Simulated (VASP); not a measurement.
Input of a VASP 6.6.1 run:

INCAR

```
  PREC = Accurate
  ENCUT = 500
  EDIFF = 1E-7
  ISMEAR = 0
  SIGMA = 0.1
  LREAL = F
  LASPH = T
  NELM = 120
  ALGO = Normal
  ISIF = 3
  LWAVE = F
  LCHARG = F
  GGA = PE
  IBRION = 2
  NSW = 90
  EDIFFG = -0.04
  GGA_COMPAT = F
  NELMIN = 4
```

File KPOINTS:

```
Automatic mesh
0
Gamma
  6 6 6
```

The input POSCAR:

```
Al2Ga
1.0
    4.1679148909      0.0000000000      0.0000000000
   -2.0839574455      3.6095201764      0.0000000000
    0.0000000000      0.0000000000      2.9315621244
Al Ga
2 1
Direct
    0.3333333333      0.6666666667      0.5000000000
    0.6666666667      0.3333333333      0.5000000000
    0.0000000000      0.0000000000      0.0000000000
```

Potentials or basis: VASP PAW PBE potentials, release 64 (Al, Ga_d).

Launch:

```console
$ cat potpaw_PBE.64/Al/POTCAR potpaw_PBE.64/Ga_d/POTCAR > POTCAR
$ mpirun -np 1 vasp_std > vasp.out
```

Q: What does it give for the band gap on the k mesh?

A: Zero (an odd number of electrons rules out a gap without spin polarisation).

Q: What does it give for the space group after relaxing (to 0.1 Å)?

A: P6/mmm (No. 191).

Q: Predict the relaxed cell.

A: a = 4.685 Å, b = 4.685 Å, c = 2.858 Å, α = 90.00°, β = 90.00°, γ = 120.00°.

Step by step:
```tsv
step	energy change (eV)	largest force (eV/Å)	pressure (GPa)	volume (Å³)
1	0.0000	0.0000	24.41	44.10
2	-0.8292	0.0000	-3.96	59.87
3	-0.8772	0.0000	-0.64	56.13
4	-0.8926	0.0000	-0.50	55.66
5	-0.9332	0.0000	0.45	54.17
6	-0.9284	0.0000	0.03	54.68
7	-0.9344	0.0000	0.26	54.35
8	-0.9345	0.0000	0.32	54.31
```

Caveat: the volume moved by over 15 % at a fixed basis, so the end points are rough.

The PBE cell relaxation behind this (3 atoms in its input) needed 2.5 min (wall time) on one MPI rank of Intel Xeon 8481C. The host was shared with other jobs.
